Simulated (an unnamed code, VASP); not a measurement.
**Two plane-wave programs on ZnO**

The input INCAR:

```
SYSTEM = ZnO
PREC = Accurate ; ENCUT = 1340
EDIFF = 1E-6 ; ISMEAR = 0
SIGMA = 0.05 ; LREAL = .False.
LASPH = .True. ; NELM = 120
ALGO = Normal ; ISIF = 2
LWAVE = .False. ; LCHARG = .True.
GGA = PE ; LELF = .True.
LVHAR = .True. ; NBANDS = 26
GGA_COMPAT = .False.
```

KPOINTS

```
regular mesh
0
Gamma
  12 12 6
  0 0 0
```

File POSCAR:

```
ZnO
1.0
    3.2939165671      0.0000000000      0.0000000000
   -1.6469582835      2.8526154251      0.0000000000
    0.0000000000      0.0000000000      5.0640900391
Zn O
2 2
Direct
    0.3333333333      0.6666666667      0.0000000000
    0.6666666667      0.3333333333      0.5000000000
    0.3333333333      0.6666666667      0.3821000000
    0.6666666667      0.3333333333      0.8821000000
```

Input for the unnamed code:

```yaml
crystal:
  lattice:
    - [3.2939165671, 0.0, 0.0]
    - [-1.6469582835, 2.8526154251, 0.0]
    - [0.0, 0.0, 5.0640900391]
  atoms:
    - { symbol: Zn, position: [0.3333333333, 0.6666666667, 0.0] }
    - { symbol: Zn, position: [0.6666666667, 0.3333333333, 0.5] }
    - { symbol: O, position: [0.3333333333, 0.6666666667, 0.3821] }
    - { symbol: O, position: [0.6666666667, 0.3333333333, 0.8821] }
basis:
  ecutwfc: 420
kpoints:
  mp_grid: { grid: [12, 12, 6] }
hamiltonian:
  xc: pbe
scf:
  occupations: { method: gaussian, width: 0.05 }
output:
  forces: true
  stress: true
  eigenvalues: true
```

Alike in both runs: task single point; functional PBE; k mesh 12 × 12 × 6; occupations gaussian, width 0.05 eV; no spin polarisation.

|  | VASP | unnamed code |
| --- | --- | --- |
| version | VASP 6.6.1 | unnamed code |
| potentials or method | VASP PAW PBE potentials, release 64 (Zn, O_h) | scalar-relativistic, plane waves, PAW |
| plane-wave cutoff (eV) | 1340 | 420 |
| valence electrons in the cell | 36 | 36 |

```csv
,VASP,unnamed code,unnamed code less VASP
gap on the k mesh at the Fermi level (eV),0.84,0.85,+0.014
least direct gap on the mesh (eV),0.84,0.85,+0.014
pressure (GPa),6.1,5.2,-0.94
"traceless stress, the component that is largest in VASP (GPa)",6.74,6.55,-0.197
rms of the force components (eV/Å),0.236,0.222,-0.0143
```

Atom by atom the forces differ by 0.014 eV/Å (rms over components). With one functional, cell and mesh, what is left measures potentials, basis and numerics.

How long it took:

- unnamed code: 6.6 s of wall time on 1 thread of an AMD EPYC 7R43 (Zen 3), started by `dft run input.yaml --threads 1 --pin off --max-ram 2560MiB --backend cpu --events-out ev --progress --plain --runs-dir out`.

Each time is that of a single run on a shared host, so it is rough. A run may also have computed things that aren't shown. The unnamed code was a development build.
